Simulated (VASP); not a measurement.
# RbZnBr3 (Pm-3m) in VASP: further runs, part 3 of 3

VASP 6.6.1.

### 5 Single point, PBE (31.02 Å³/atom)

This run uses another cell than the first one, of 31.02 Å³/atom.

Contents of INCAR:

```
  ALGO = Normal
  EDIFF = 1E-6
  ENCUT = 500
  GGA = PE
  GGA_COMPAT = False
  ISIF = 2
  ISMEAR = 0
  LASPH = True
  LCHARG = False
  LREAL = False
  LWAVE = False
  NBANDS = 29
  NELM = 120
  PREC = Accurate
  SIGMA = 0.01
```

Contents of KPOINTS:

```
k-points
0
Gamma
  4 4 4
```

Contents of POSCAR:

```
RbZnBr3
1.0
    5.3728730776      0.0000000000      0.0000000000
    0.0000000000      5.3728730776      0.0000000000
    0.0000000000      0.0000000000      5.3728730776
Rb Zn Br
1 1 3
Direct
    0.0000000000      0.0000000000      0.0000000000
    0.5000000000      0.5000000000      0.5000000000
    0.5000000000      0.5000000000      0.0000000000
    0.5000000000      0.0000000000      0.5000000000
    0.0000000000      0.5000000000      0.5000000000
```

Potentials or basis: VASP PAW PBE potentials, release 64 (Rb_sv, Zn, Br).

Command:

```bash
cat potpaw_PBE.64/Rb_sv/POTCAR potpaw_PBE.64/Zn/POTCAR potpaw_PBE.64/Br/POTCAR > POTCAR
mpirun -np 1 vasp_std > vasp.out
```

OUTCAR:

```text
EDIFF = 1E-6
   ENCUT = 500
   GGA = PE
   ISIF = 2
   ISMEAR = 0
   LASPH = True
   LREAL = False
   NELM = 120
   PREC = Accurate

 ion  position               nearest neighbor table
   1  0.000  0.000  0.000-   3 3.80   4 3.80   5 3.80   4 3.80   5 3.80   3 3.80   5 3.80   5 3.80
                             3 3.80   4 3.80   4 3.80   3 3.80
   2  0.500  0.500  0.500-   3 2.69   4 2.69   5 2.69   3 2.69   4 2.69   5 2.69
   3  0.500  0.500  0.000-   2 2.69   2 2.69   1 3.80   1 3.80   1 3.80   1 3.80
   4  0.500  0.000  0.500-   2 2.69   2 2.69   1 3.80   1 3.80   1 3.80   1 3.80
   5  0.000  0.500  0.500-   2 2.69   2 2.69   1 3.80   1 3.80   1 3.80   1 3.80

  LATTYP: Found a simple cubic cell.
 ALAT       =     5.3728730776

  Lattice vectors:

 A1 = (   5.3728730776,   0.0000000000,   0.0000000000)
 A2 = (   0.0000000000,   5.3728730776,   0.0000000000)
 A3 = (   0.0000000000,   0.0000000000,   5.3728730776)

Analysis of symmetry for initial positions (statically):
=====================================================================
 Subroutine PRICEL returns:
 Original cell was already a primitive cell.
[... 163 lines left out ...]

 val. band max:       -0.3566748583   @ k =   0.5000   0.5000   0.5000
 cond. band min:      -0.3131107890   @ k =   0.0000   0.0000   0.0000
 fundamental gap:      0.0435640694
 Fermi energy:        -0.3337325301

 k-point     1 :       0.0000    0.0000    0.0000
  band No.  band energies     occupation
      1     -25.4006      2.00000
      2     -14.0845      2.00000
      3     -13.3882      2.00000
      4     -13.3882      2.00000
      5      -9.4936      2.00000
      6      -9.4936      2.00000
[... 309 lines left out ...]
     28       7.5744      0.00000
     29       7.5744      0.00000

------------------------ aborting loop because EDIFF is reached ----------------------------------------

  FORCE on cell =-STRESS in cart. coord.  units (eV):
  Direction    XX          YY          ZZ          XY          YZ          ZX
  --------------------------------------------------------------------------------------
  -------------------------------------------------------------------------------------
  Total       -0.6948136     -0.6948136     -0.6948136     -0.0000000     -0.0000000      0.0000000
  in kB       -7.1772675     -7.1772675     -7.1772675     -0.0000000     -0.0000000      0.0000000
  external PRESSURE =      -7.1772675 kB  Pullay stress =       0.0000000 kB

 VOLUME and BASIS-vectors are now :
 -----------------------------------------------------------------------------
  energy-cutoff  :      500.00
  volume of cell :      155.10
      direct lattice vectors                 reciprocal lattice vectors
     5.372873078  0.000000000  0.000000000     0.186120161  0.000000000  0.000000000
     0.000000000  5.372873078  0.000000000     0.000000000  0.186120161  0.000000000
     0.000000000  0.000000000  5.372873078     0.000000000  0.000000000  0.186120161

 POSITION                                       TOTAL-FORCE (eV/Angst)
 -----------------------------------------------------------------------------------
      0.00000      0.00000      0.00000         0.000000      0.000000      0.000000
      2.68644      2.68644      2.68644         0.000000      0.000000      0.000000
      2.68644      2.68644      0.00000         0.000000      0.000000      0.000000
      2.68644      0.00000      2.68644         0.000000      0.000000      0.000000
      0.00000      2.68644      2.68644         0.000000      0.000000      0.000000
 -----------------------------------------------------------------------------------
    total drift:                               -0.000000      0.000000     -0.000000

  FREE ENERGIE OF THE ION-ELECTRON SYSTEM (eV)
  ---------------------------------------------------
  free  energy   TOTEN  =       -12.7173846339 eV

  energy  without entropy=      -12.7173820038  energy(sigma->0) =      -12.71738332
```

OSZICAR:

```text
N       E                     dE             d eps       ncg     rms          rms(c)
DAV:   1     0.317657623142E+03    0.31766E+03   -0.17989E+04   580   0.134E+03
DAV:   2     0.182581905431E+02   -0.29940E+03   -0.28848E+03   695   0.289E+02
DAV:   3    -0.127632934518E+02   -0.31021E+02   -0.30885E+02   674   0.999E+01
DAV:   4    -0.135887671222E+02   -0.82547E+00   -0.82427E+00   913   0.164E+01
DAV:   5    -0.135996838196E+02   -0.10917E-01   -0.10915E-01   769   0.144E+00    0.541E+00
DAV:   6    -0.128180729680E+02    0.78161E+00   -0.13078E+00   769   0.261E+01    0.407E+00
DAV:   7    -0.127165237630E+02    0.10155E+00   -0.83780E-01   699   0.490E+00    0.158E+00
DAV:   8    -0.127168977667E+02   -0.37400E-03   -0.62528E-02   716   0.200E+00    0.507E-01
DAV:   9    -0.127173391931E+02   -0.44143E-03   -0.10027E-02   671   0.134E+00    0.112E-01
DAV:  10    -0.127172723169E+02    0.66876E-04   -0.14984E-03   740   0.386E-01    0.543E-02
DAV:  11    -0.127173461767E+02   -0.73860E-04   -0.30380E-04   737   0.211E-01    0.272E-02
DAV:  12    -0.127173870641E+02   -0.40887E-04   -0.16420E-04   669   0.137E-01    0.820E-03
DAV:  13    -0.127173847660E+02    0.22981E-05   -0.15266E-05   758   0.373E-02    0.252E-03
DAV:  14    -0.127173846339E+02    0.13208E-06   -0.24161E-06   612   0.147E-02
   1 F= -.12717385E+02 E0= -.12717383E+02  d E =-.263007E-05
```

stdout:

```text
POSCAR found type information on POSCAR RbZnBr
 POSCAR found :  3 types and       5 ions
 scaLAPACK will be used
 LDA part: xc-table for (Slater+PW92), standard interpolation
 POSCAR, INCAR and KPOINTS ok, starting setup
 FFT: planning ... GRIDC
 FFT: planning ... GRID_SOFT
 FFT: planning ... GRID
 WAVECAR not read
 entering main loop
```

Run time: 43 s. Hardware: 1 thread of Intel Xeon 8481C, shared host; peak memory 0.25 GiB.

Results:

- Free energy: -12.7174 eV
- Pressure: -0.7 GPa
- Band gap on the k mesh: 0.04 eV (least direct gap 0.48 eV)

Levels at points of the mesh, in eV from the valence-band top:
```
           k point  band 19  band 20  band 21  band 22  band 23  band 24
(0.00, 0.00, 0.00)    -0.44    -0.44    -0.44     0.04     4.62     6.07
(0.50, 0.00, 0.00)    -0.98    -0.62    -0.62     3.03     6.38     6.79
(0.50, 0.50, 0.00)    -1.08    -0.34    -0.02     4.67     5.99     5.99
(0.50, 0.50, 0.50)     0.00     0.00     0.00     5.08     5.08     5.08
```

Caveat: semilocal functionals underestimate gaps, and a narrow one can read as zero. A k mesh can miss the band edges.

### 6 Single point, r2SCAN (27.18 Å³/atom)

This run uses another cell than the first one, of 27.18 Å³/atom.

Changes to POSCAR since step 5:

```diff
@@ -2,5 +2,5 @@
 1.0
-    5.3728730776      0.0000000000      0.0000000000
-    0.0000000000      5.3728730776      0.0000000000
-    0.0000000000      0.0000000000      5.3728730776
+    5.1414777703      0.0000000000      0.0000000000
+    0.0000000000      5.1414777703      0.0000000000
+    0.0000000000      0.0000000000      5.1414777703
 Rb Zn Br
```

Contents of INCAR.step1:

```
SYSTEM = RbZnBr3
ALGO = Normal ; EDIFF = 1E-5
ENCUT = 550 ; GGA = PE
GGA_COMPAT = .FALSE. ; ISMEAR = 0
LASPH = .TRUE. ; LCHARG = .FALSE.
LREAL = .FALSE. ; LWAVE = .TRUE.
NBANDS = 29 ; NELM = 120
PREC = Accurate ; SIGMA = 0.01
```

Contents of INCAR.step2:

```
SYSTEM = RbZnBr3
ALGO = Normal ; EDIFF = 1E-6
ENCUT = 550 ; GGA_COMPAT = .FALSE.
ISIF = 2 ; ISMEAR = 0
ISTART = 1 ; LASPH = .TRUE.
LCHARG = .TRUE. ; LELF = .TRUE.
LMIXTAU = .TRUE. ; LREAL = .FALSE.
LVHAR = .TRUE. ; LWAVE = .FALSE.
METAGGA = R2SCAN ; NBANDS = 29
NELM = 120 ; PREC = Accurate
SIGMA = 0.01
```

Contents of KPOINTS:

```
k-points
0
G
  4 4 4
  0 0 0
```

Potentials or basis: VASP PAW PBE potentials, release 64 (Rb_sv, Zn, Br).

Command:

```bash
cat potpaw_PBE.64/Rb_sv/POTCAR potpaw_PBE.64/Zn/POTCAR potpaw_PBE.64/Br/POTCAR > POTCAR
cp INCAR.step1 INCAR
mpirun -np 1 vasp_std > vasp.out
cp INCAR.step2 INCAR
mpirun -np 1 vasp_std > vasp.out
```

Run time: 2.8 min. Hardware: 1 thread of Intel Xeon (Emerald Rapids), shared host; peak memory 0.28 GiB.

The run converged. Its results:

| Quantity | Value |
| --- | --- |
| Free energy | -69.3057 eV |
| Pressure | 2.5 GPa |
| Band gap on the k mesh | 0.91 eV (least direct gap 1.42 eV) |

Levels at points of the mesh, in eV from the valence-band top:
```csv
k point,band 18,band 19,band 20,band 21,band 22,band 23,band 24,band 25
"(0.00, 0.00, 0.00)",-0.97,-0.52,-0.52,-0.52,0.91,5.51,6.39,6.39
"(0.50, 0.00, 0.00)",-1.26,-1.26,-0.78,-0.78,4.17,7.07,7.60,8.27
"(0.50, 0.50, 0.00)",-1.39,-1.39,-0.25,-0.03,6.11,6.92,6.92,8.44
"(0.50, 0.50, 0.50)",-0.23,0.00,0.00,0.00,5.91,5.91,5.91,6.52
```

Caveat: the PAW data sets were made with another functional, which shifts forces and pressure a little.

### 7 Summary

```csv
level,cell,cutoff (eV),gap on the mesh (eV),pressure (GPa)
PBE,"a = 5.266 Å, 5 atoms",500,0.17,1.0
PBE,"a = 5.320 Å, 5 atoms",500,0.10,0.1
r2SCAN,"a = 5.249 Å, 5 atoms",550,0.77,0.0
PBE,"a = 5.373 Å, 5 atoms",500,0.04,-0.7
r2SCAN,"a = 5.141 Å, 5 atoms",550,0.91,2.5
```

Alike in all rows: task single point; potentials or basis VASP PAW PBE potentials, release 64 (Rb_sv, Zn, Br); no spin polarisation; k mesh 4 × 4 × 4; smearing gaussian 0.01 eV.

Caveats: semilocal functionals underestimate gaps, and a narrow one can read as zero (at least some runs); the PAW data sets were made with another functional, which shifts forces and pressure a little (at least some runs).

Absolute energies hang on the potentials; compare differences alone.
